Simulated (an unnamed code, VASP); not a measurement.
# SiMo3: VASP beside the unnamed code

Contents of INCAR:

```
PREC = Accurate
ENCUT = 520
EDIFF = 1E-7
ISMEAR = 0
SIGMA = 0.15
LREAL = F
LASPH = T
NELM = 100
ALGO = Fast
ISIF = 2
LWAVE = F
LCHARG = F
GGA = PS
NBANDS = 56
```

The input KPOINTS:

```
regular mesh
0
Gamma
  8 8 8
```

The input POSCAR:

```
SiMo3
1.0
    4.4726583543      0.0000000000      0.0000000000
    0.0000000000      4.4726583543      0.0000000000
    0.0000000000      0.0000000000      4.6671217610
Si Mo
2 6
Direct
    0.0000000000      0.0000000000      0.0000000000
    0.5000000000      0.5000000000      0.5000000000
    0.2500000000      0.0000000000      0.5000000000
    0.5000000000      0.7500000000      0.0000000000
    0.7500000000      0.0000000000      0.5000000000
    0.5000000000      0.2500000000      0.0000000000
    0.0000000000      0.5000000000      0.7500000000
    0.0000000000      0.5000000000      0.2500000000
```

Input for the unnamed code:

```yaml
crystal:
  lattice:
    - [4.4726583543, 0.0, 0.0]
    - [0.0, 4.4726583543, 0.0]
    - [0.0, 0.0, 4.667121761]
  atoms:
    - { symbol: Si, position: [0.0, 0.0, 0.0] }
    - { symbol: Si, position: [0.5, 0.5, 0.5] }
    - { symbol: Mo, position: [0.25, 0.0, 0.5] }
    - { symbol: Mo, position: [0.5, 0.75, 0.0] }
    - { symbol: Mo, position: [0.75, 0.0, 0.5] }
    - { symbol: Mo, position: [0.5, 0.25, 0.0] }
    - { symbol: Mo, position: [0.0, 0.5, 0.75] }
    - { symbol: Mo, position: [0.0, 0.5, 0.25] }
basis:
  ecutwfc: 420
kpoints:
  mp_grid: { grid: [8, 8, 8] }
hamiltonian:
  xc: pbesol
scf:
  occupations: { method: gaussian, width: 0.15 }
output:
  forces: true
  stress: true
  eigenvalues: true
```

Change from the starting cell: strain -0.080 along x and y, -0.040 along z, atoms carried along.

Alike in both runs: task single point; functional PBEsol; k mesh 8 × 8 × 8; occupations gaussian, width 0.15 eV; no spin polarisation.

```csv
,VASP,unnamed code
version,VASP 6.6.1,unnamed code
potentials or method,"VASP PAW PBE potentials, release 64 (Si, Mo_sv)","scalar-relativistic, plane waves, PAW"
plane-wave cutoff (eV),520,420
valence electrons in the cell,92,92
```

```tsv
	VASP	unnamed code	unnamed code less VASP
gap on the k mesh at the Fermi level (eV)	none	none	-
pressure (GPa)	88.3	86.5	-1.79
traceless stress, the component that is largest in VASP (GPa)	-19.11	-18.79	+0.317
rms of the force components (eV/Å)	0.006	0.005	-0.0007
```

VASP's potentials were made for PBE, not for PBEsol. Atom by atom the forces differ by 0.001 eV/Å (rms over components). A gap of «none» marks a metal or a gap that the smearing closes. Both programs put the cell under a high pressure, so it lies far from rest at this level. The functional is the same, so the differences come from potentials, cutoffs and numerics.

Noted on VASP's run: the cell as given lies far from equilibrium.

Run times:

|  | VASP | unnamed code |
| --- | --- | --- |
| wall time | not given | 29 s |
| run on | 1 core | 2 threads |
| processor | Intel Xeon 8259CL | AMD EPYC (Zen 3) |
| launch command | `mpirun -np 1 vasp_std > vasp.out` | `dft run input.yaml --threads 2 --pin off --max-ram 5120MiB --backend cpu --events-out ev --progress --plain --runs-dir out` |

Each time is that of a single run on a shared host, so it is rough. A time includes anything else that the run computed. The unnamed code was a development build.
